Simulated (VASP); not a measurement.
# LaNbF2 (P3m1) in VASP: single point with PBE

Aim: the single point of LaNbF2 with PBE.

Program: VASP 6.6.1. These are calculated values, not measurements. Logs are shortened: lines on timing, memory, paths and dates and some standing lists are left out, and cuts for length are marked.

**1. The cell of the first run**

It takes space group P3m1 (No. 156, trigonal). Conventional cell: a = 3.622 Å, b = 3.622 Å, c = 6.326 Å, α = 90.00°, β = 90.00°, γ = 120.00°. Within 3.4 Å of La (site symmetry 3m) lie 6 F at 2.46 to 2.55 Å and 3 Nb at 3.32 Å. Within 3.1 Å of Nb (site symmetry 3m) lie 4 F at 2.37 to 2.45 Å. Within 3.2 Å of F (site symmetry 3m) lie 1 Nb at 2.45 Å and 3 La at 2.46 Å. Within 3.1 Å of F (site symmetry 3m) lie 3 Nb at 2.37 Å and 3 La at 2.55 Å.

The cell was generated, and may not be a known phase.

**2. Single point, PBE**

INCAR

```
SYSTEM = LaNbF2
PREC     = Accurate       ! precision mode
ENCUT    = 600            ! plane-wave cutoff, eV
EDIFF    = 1E-6           ! SCF threshold, eV
ISMEAR   = 0              ! smearing method
SIGMA    = 0.2            ! smearing width, eV
LREAL    = .False.        ! projectors in reciprocal space
LASPH    = .True.         ! aspherical terms in the spheres
NELM     = 200            ! most SCF steps
ALGO     = Normal         ! electronic algorithm
ISIF     = 2              ! what is computed and relaxed
LWAVE    = .False.        ! write WAVECAR
LCHARG   = .True.         ! write CHGCAR
GGA      = PE             ! functional
LELF     = .True.         ! ELF
LVHAR    = .True.       
NBANDS   = 27             ! bands
GGA_COMPAT= .False.      
LMAXMIX  = 6              ! l up to which the mixer works
```

KPOINTS

```
Automatic mesh
0
Gamma
  6 6 3
  0 0 0
```

POSCAR

```
LaNbF2
1.0
    3.6224597143      0.0000000000      0.0000000000
   -1.8112298571      3.1371421368      0.0000000000
    0.0000000000      0.0000000000      6.3258655570
La Nb F
1 1 2
Direct
    0.0000000000      0.0000000000      0.9833444284
    0.3333333333      0.6666666667      0.3906380326
    0.3333333333      0.6666666667      0.7775168826
    0.6666666667      0.3333333333      0.2145006564
```

Potentials or basis: VASP PAW PBE potentials, release 64 (La, Nb_sv, F).

Run with:

```bash
cat potpaw_PBE.64/La/POTCAR potpaw_PBE.64/Nb_sv/POTCAR potpaw_PBE.64/F/POTCAR > POTCAR
mpirun -np 1 vasp_std > vasp.out
```

OUTCAR:

```text
SYSTEM = LaNbF2
   PREC = Accurate
   ENCUT = 600
   EDIFF = 1E-6
   ISMEAR = 0
   LREAL = .False.
   LASPH = .True.
   NELM = 200
   ISIF = 2
   GGA = PE

 ion  position               nearest neighbor table
   1  0.000  0.000  0.983-   3 2.46   3 2.46   3 2.46   4 2.55   4 2.55   4 2.55   2 3.32   2 3.32
                             2 3.32
   2  0.333  0.667  0.391-   4 2.37   4 2.37   4 2.37   3 2.45   1 3.32   1 3.32   1 3.32
   3  0.333  0.667  0.778-   2 2.45   1 2.46   1 2.46   1 2.46
   4  0.667  0.333  0.215-   2 2.37   2 2.37   2 2.37   1 2.55   1 2.55   1 2.55

  LATTYP: Found a hexagonal cell.
 ALAT       =     3.6224597143
 C/A-ratio  =     1.7462901056

  Lattice vectors:

 A1 = (   3.6224597143,   0.0000000000,   0.0000000000)
 A2 = (  -1.8112298571,   3.1371421368,   0.0000000000)
 A3 = (   0.0000000000,   0.0000000000,   6.3258655570)

Analysis of symmetry for initial positions (statically):
=====================================================================
 Subroutine PRICEL returns:
 Original cell was already a primitive cell.

 Routine SETGRP: Setting up the symmetry group for a
 hexagonal supercell.

 Subroutine GETGRP returns: Found  6 space group operations
 (whereof  6 operations were pure point group operations)
 out of a pool of 24 trial point group operations.

The static configuration has the point symmetry C_3v.

Analysis of symmetry for dynamics (positions and initial velocities):
=====================================================================
 Subroutine PRICEL returns:
 Original cell was already a primitive cell.

 Routine SETGRP: Setting up the symmetry group for a
 hexagonal supercell.

 Subroutine GETGRP returns: Found  6 space group operations
 (whereof  6 operations were pure point group operations)
 out of a pool of 24 trial point group operations.

The dynamic configuration has the point symmetry C_3v.

 Subroutine INISYM returns: Found  6 space group operations
 (whereof  6 operations are pure point group operations),
 and found     1 'primitive' translations

----------------------------------------------------------------------------------------

                                     Primitive cell

  volume of cell :      71.8882

  direct lattice vectors                    reciprocal lattice vectors
     3.622459714  0.000000000  0.000000000     0.276055520  0.159380729  0.000000000
    -1.811229857  3.137142137  0.000000000     0.000000000  0.318761458  0.000000000
     0.000000000  0.000000000  6.325865557     0.000000000  0.000000000  0.158081134

  length of vectors
     3.622459714  3.622459714  6.325865557     0.318761458  0.318761458  0.158081134

  position of ions in fractional coordinates (direct lattice)
     0.000000000  0.000000000  0.983344428
     0.333333333  0.666666667  0.390638033
     0.333333333  0.666666667  0.777516883
     0.666666667  0.333333333  0.214500656

  ion indices of the primitive-cell ions
   primitive index   ion index
                 1           1
                 2           2
                 3           3
                 4           4

----------------------------------------------------------------------------------------

 KPOINTS: Automatic mesh

Automatic generation of k-mesh.
 Grid dimensions read from file:
 generate k-points for:    6    6    3

 Generating k-lattice:

  Cartesian coordinates                     Fractional coordinates (reciprocal lattice)
     0.046009253  0.026563455  0.000000000     0.166666667  0.000000000  0.000000000
     0.000000000  0.053126910  0.000000000     0.000000000  0.166666667  0.000000000
     0.000000000  0.000000000  0.052693711     0.000000000  0.000000000  0.333333333

  Length of vectors
     0.053126910  0.053126910  0.052693711

  Shift w.r.t. Gamma in fractional coordinates (k-lattice)
     0.000000000  0.000000000  0.000000000

 Subroutine IBZKPT returns following result:
 ===========================================

 Found     17 irreducible k-points:

 Following reciprocal coordinates:
            Coordinates               Weight
  0.000000  0.000000  0.000000      1.000000
  0.166667 -0.000000  0.000000      6.000000
  0.333333 -0.000000  0.000000      6.000000
  0.500000 -0.000000  0.000000      3.000000
  0.166667  0.166667  0.000000      6.000000
  0.333333  0.166667  0.000000     12.000000
[... 9 lines left out ...]
 -0.166667  0.500000  0.333333     12.000000
  0.333333  0.333333  0.333333      4.000000
   k-points           NKPTS =     17   k-points in BZ     NKDIM =     17   number of bands    NBANDS=     27
   number of dos      NEDOS =    301   number of ions     NIONS =      4
   total plane-waves  NPLWV =  48600
   dimension x,y,z NGX =    30 NGY =   30 NGZ =   54
   dimension x,y,z NGXF=    60 NGYF=   60 NGZF=  108
   ions per type =               1   1   2
   NGX,Y,Z   is equivalent  to a cutoff of  13.77, 13.77, 14.19 a.u.
   NGXF,Y,Z  is equivalent  to a cutoff of  27.54, 27.54, 28.38 a.u.
 SYSTEM =  LaNbF2
   PREC   = accura    normal or accurate (medium, high low for compatibility)
   ISTART =      0    job   : 0-new  1-cont  2-samecut
   ICHARG =      2    charge: 1-file 2-atom 10-const
   ISPIN  =      1    spin polarized calculation?
   LNONCOLLINEAR =      F non collinear calculations
   LSORBIT =      F    spin-orbit coupling
   LASPH  =      T    aspherical Exc in radial PAW
   ENCUT  =  600.0 eV  44.10 Ry    6.64 a.u.   7.23  7.23 12.63*2*pi/ulx,y,z
   NELM   =    200;   NELMIN=  2; NELMDL= -5     # of ELM steps
   EDIFF  = 0.1E-05   stopping-criterion for ELM
   LREAL  =      F    real-space projection
   EDIFFG = 0.1E-04   stopping-criterion for IOM
   NSW    =      0    number of steps for IOM
   IBRION =     -1    ionic relax: 0-MD 1-quasi-New 2-CG
   NFREE  =      0    steps in history (QN), initial steepest desc. (CG)
   ISIF   =      2    stress and relaxation
   ISYM   =      2    0-nonsym 1-usesym 2-fastsym
   POTIM  = 0.5000    time-step for ionic-motion
   TEBEG  =    0.0;   TEEND  =   0.0 temperature during run
   PSTRESS=    0.0 pullay stress
   NELECT =      38.0000    total number of electrons
   NUPDOWN=      -1.0000    fix difference up-down
   EMIN   =  10.00;   EMAX   =-10.00  energy-range for DOS
   EFERMI =   0.00;   METHOD = LEGACY
   ISMEAR =     0;   SIGMA  =   0.20  broadening in eV -4-tet -1-fermi 0-gaus
   EFERMI_NEDOS =   21; number of points for ismear=-14 and -15
   IALGO  =     38    algorithm
   IMIX   =      4    mixing-type and parameters
     AMIX     =   0.40;   BMIX     =  1.00
     AMIX_MAG =   1.60;   BMIX_MAG =  1.00
  volume/ion in A,a.u.               =      17.97       121.28
  Fermi-wavevector in a.u.,A,eV,Ry     =   1.323681  2.501395 23.839208  1.752132
  Thomas-Fermi vector in A             =   2.453272
   LORBIT       =      0    0 simple, 1 ext, 2 COOP (PROOUT), +10 PAW based schemes
   GGA     = PE    functional components
   LHFCALC =     F    Hartree Fock is set to
   AEXX    =    0.0000 exact exchange contribution
   IVDW    =     0    specifies the selected vdW correction
   LEPSILON=     F    determine dielectric tensor
   LRPA    =     F    only Hartree local field effects (RPA)
 non-spin polarized calculation
 Gauss-broadening in eV      SIGMA  =   0.20
  energy-cutoff  :      600.00
  volume of cell :       71.89
 maximum number of plane-waves:      2431
 NGX is ok and might be reduce to    30
   NGX = 15   NGY = 15   NGZ = 25

 number of electron      37.9999996 magnetization

 Free energy of the ion-electron system (eV)
  ---------------------------------------------------
  ext. energy  EPLUGINS =         0.00000000
  ---------------------------------------------------
  free energy    TOTEN  =       -24.57457379 eV

  energy without entropy =      -24.52416429  energy(sigma->0) =      -24.54936904

 E-fermi :   8.3324     XC(G=0): -10.4961

 val. band max:        8.3237249201   @ k =   0.0000   0.1667   0.3333
 cond. band min:       8.4114882490   @ k =   0.1667  -0.0000   0.3333
 fundamental gap:      0.0877633289
 Fermi energy:         8.3323662380

 k-point     1 :       0.0000    0.0000    0.0000
  band No.  band energies     occupation
      1     -47.3470      2.00000
      2     -24.9370      2.00000
      3     -23.4276      2.00000
      4     -23.3196      2.00000
      5     -23.3196      2.00000
      6     -18.4694      2.00000
[... 19 lines left out ...]
     26      10.5015      0.00000
     27      10.6367      0.00000

 k-point     2 :       0.1667   -0.0000    0.0000
  band No.  band energies     occupation
      1     -47.3442      2.00000
      2     -24.8616      2.00000
      3     -23.4250      2.00000
      4     -23.3597      2.00000
      5     -23.3283      2.00000
      6     -18.4692      2.00000
[... 19 lines left out ...]
     26      10.5292      0.00000
     27      10.5772      0.00000

 k-point     3 :       0.3333   -0.0000    0.0000
  band No.  band energies     occupation
      1     -47.3387      2.00000
      2     -24.7021      2.00000
      3     -23.4727      2.00000
      4     -23.3867      2.00000
      5     -23.3457      2.00000
      6     -18.4903      2.00000
[... 19 lines left out ...]
     26      10.4980      0.00000
     27      10.6002      0.00000

 k-point     4 :       0.5000   -0.0000    0.0000
  band No.  band energies     occupation
      1     -47.3359      2.00000
      2     -24.6172      2.00000
      3     -23.5154      2.00000
      4     -23.3817      2.00000
      5     -23.3544      2.00000
      6     -18.5142      2.00000
[... 19 lines left out ...]
     26      10.5652      0.00000
     27      10.6142      0.00000
[... 306 lines left out ...]
      4     -23.3823      2.00000
      5     -23.3736      2.00000
      6     -18.5026      2.00000
[... 19 lines left out ...]
     26      10.5172      0.00000
     27      10.5912      0.00000

 k-point    16 :      -0.1667    0.5000    0.3333
  band No.  band energies     occupation
      1     -47.3359      2.00000
      2     -24.6177      2.00000
      3     -23.4968      2.00000
      4     -23.3834      2.00000
      5     -23.3729      2.00000
      6     -18.5043      2.00000
[... 19 lines left out ...]
     26      10.5083      0.00000
     27      10.5922      0.00000

 k-point    17 :       0.3333    0.3333    0.3333
  band No.  band energies     occupation
      1     -47.3345      2.00000
      2     -24.5726      2.00000
      3     -23.4935      2.00000
      4     -23.4077      2.00000
      5     -23.3794      2.00000
      6     -18.5085      2.00000
[... 19 lines left out ...]
     26      10.5192      0.00000
     27      10.6022      0.00000

------------------------ aborting loop because EDIFF is reached ----------------------------------------

  FORCE on cell =-STRESS in cart. coord.  units (eV):
  Direction    XX          YY          ZZ          XY          YZ          ZX
  --------------------------------------------------------------------------------------
  -------------------------------------------------------------------------------------
  Total       -0.3179392     -0.3179392      0.0492236     -0.0000000      0.0000000      0.0000000
  in kB       -7.0859303     -7.0859303      1.0970500     -0.0000000      0.0000000      0.0000000
  external PRESSURE =      -4.3582702 kB  Pullay stress =       0.0000000 kB

 VOLUME and BASIS-vectors are now :
 -----------------------------------------------------------------------------
  energy-cutoff  :      600.00
  volume of cell :       71.89
      direct lattice vectors                 reciprocal lattice vectors
     3.622459714  0.000000000  0.000000000     0.276055520  0.159380729  0.000000000
    -1.811229857  3.137142137  0.000000000     0.000000000  0.318761458  0.000000000
     0.000000000  0.000000000  6.325865557     0.000000000  0.000000000  0.158081134

 POSITION                                       TOTAL-FORCE (eV/Angst)
 -----------------------------------------------------------------------------------
      0.00000      0.00000      6.22050         0.000000      0.000000     -0.031179
     -0.00000      2.09143      2.47112        -0.000000     -0.000000      0.010708
     -0.00000      2.09143      4.91847         0.000000      0.000000      0.011782
      1.81123      1.04571      1.35690        -0.000000     -0.000000      0.008689
 -----------------------------------------------------------------------------------
    total drift:                                0.000000     -0.000000      0.002264

  FREE ENERGIE OF THE ION-ELECTRON SYSTEM (eV)
  ---------------------------------------------------
  free  energy   TOTEN  =       -24.5745737914 eV

  energy  without entropy=      -24.5241642947  energy(sigma->0) =      -24.54936904
```

Wall time 2 min (1 thread of Intel Xeon (Emerald Rapids), shared host); peak memory 0.25 GiB.

Results:

* Free energy: -24.5746 eV
* Pressure: -0.4 GPa
* Largest force: 0.031 eV/Å
* Band gap on the k mesh: zero (bands 19 and 20 overlap by 0.22 eV)

Forces on the atoms (eV/Å):
```
La   0.000  0.000 -0.031
Nb   0.000  0.000  0.011
F    0.000  0.000  0.012
F    0.000  0.000  0.009
```

Stress tensor (GPa, compression positive):
```
-0.71  0.00  0.00
 0.00 -0.71  0.00
 0.00  0.00  0.11
```

Levels at points of the mesh, in eV from the Fermi level:
```tsv
k point	band 17	band 18	band 19	band 20	band 21	band 22
(0.00, 0.00, 0.00)	-2.08	-0.51	-0.23	-0.23	0.84	1.14
(0.50, 0.00, 0.00)	-1.97	-0.48	-0.33	0.80	1.39	1.67
```

Caveat: spin-orbit coupling is left out, which moves the levels of the heavy elements.

The gap in the log of VASP goes by the Fermi energy; the results here count the filled bands.